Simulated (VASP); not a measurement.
Write the native input for VASP 6.6.1 that does the following.

```yaml
Task: single point
Functional: PBE
Potentials_or_basis: VASP PAW PBE potentials, release 64 (Si, O)
Cutoff: 520 eV
k_mesh: 6 × 6 × 8
Occupations: gaussian, width 0.01 eV
Spin: no spin polarisation
Dipole_correction: no
Further_INCAR_settings: ALGO = Normal; EDIFF = 1e-06; NBANDS = 25
```

The structure of SiO2 lies in POSCAR:

```
SiO2
1.0
    4.1773000000      0.0000000000      0.0000000000
    0.0000000000      4.1773000000      0.0000000000
    0.0000000000      0.0000000000      2.6652000000
Si O
2 4
Direct
    0.0000000000      0.0000000000      0.0000000000
    0.5000000000      0.5000000000      0.5000000000
    0.3059000000      0.3059000000     -0.0075041273
    0.1941000000      0.8059000000      0.5000000000
    0.6941000000      0.6941000000      0.0000000000
    0.8059000000      0.1941000000      0.5000000000
```

The input as run:

INCAR

```
SYSTEM = SiO2
PREC = Accurate
ENCUT = 520
EDIFF = 1E-6
ISMEAR = 0
SIGMA = 0.01
LREAL = .False.
LASPH = .True.
NELM = 100
ALGO = Normal
ISIF = 2
LWAVE = .False.
LCHARG = .True.
GGA = PE
LELF = .True.
LVHAR = .True.
NBANDS = 25
```

KPOINTS

```
regular mesh
0
Gamma
  6 6 8
  0 0 0
```

Potentials or basis: VASP PAW PBE potentials, release 64 (Si, O).

Launch:

```console
$ cat potpaw_PBE.64/Si/POTCAR potpaw_PBE.64/O/POTCAR > POTCAR
$ mpirun -np 1 vasp_std > vasp.out
```

Results of the run:

| Quantity | Value |
| --- | --- |
| Pressure | 11.4 GPa |
| Largest force | 0.428 eV/Å |
| Band gap on the k mesh | 5.62 eV |

Caveat: the cell stands under pressure.

Run time: 97 s on 1 thread of Intel Xeon 8259CL, on a shared host, peak memory 0.2 GiB.
